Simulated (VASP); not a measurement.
Crystal: Ho2O.

```xyz
3
Lattice="4.5066 0.0000 0.0000 0.0000 4.5066 0.0000 0.0000 0.0000 3.0830" Properties=species:S:1:pos:R:3 pbc="T T T"
Ho    0.0000    2.2533    0.0000
Ho    2.2533    0.0000    0.0000
O     2.2533    2.2533    1.5415
```

The cell was built from a structure type or drawn by symmetry, and may not be a known phase.

```yaml
Program: VASP 6.6.1
Task: relaxation of cell and atoms
Functional: PBE
Potentials_or_basis: VASP PAW PBE potentials, release 64 (Ho_3, O), 4f in core
Cutoff: 600 eV
k_mesh: 4 × 4 × 6
Occupations: gaussian, width 0.2 eV
Spin: no spin polarisation
```

At the start: pressure -7.4 GPa; volume 20.87 Å³/atom.

Q: How do energy, volume and symmetry change on relaxing?

A: Over 4 steps the energy falls by 81.8 meV/atom and the volume is 18.14 Å³/atom (-13.1 %); space group P4/mmm (No. 123, to 0.1 Å) before and after.

The path:
```
step  energy change (eV)  largest force (eV/Å)  pressure (GPa)  volume (Å³)
   1              0.0000                0.0000           -7.42        62.61
   2             -0.2455                0.0000            0.17        54.23
   3             -0.2455                0.0000            0.27        54.25
   4             -0.2454                0.0000           -0.08        54.41
```

Final structure:
```cif
data_structure
_symmetry_space_group_name_H-M 'P 1'
_symmetry_Int_Tables_number 1
_cell_length_a 4.2531
_cell_length_b 4.2531
_cell_length_c 3.0079
_cell_angle_alpha 90.000
_cell_angle_beta 90.000
_cell_angle_gamma 90.000
_cell_volume 54.41
loop_
_atom_site_label
_atom_site_type_symbol
_atom_site_fract_x
_atom_site_fract_y
_atom_site_fract_z
_atom_site_occupancy
Ho1 Ho 0.00000 0.50000 0.00000 1
Ho2 Ho 0.50000 0.00000 0.00000 1
O1 O 0.50000 0.50000 0.50000 1
```

Caveat: the run has no spin polarisation.

The PBE cell relaxation behind this (3 atoms in its input) took 1.9 min of wall time on one MPI rank of Intel Xeon Platinum 8488C (Sapphire Rapids). Launch command: `mpirun -np 1 vasp_std > vasp.out`. The host was shared with other jobs.
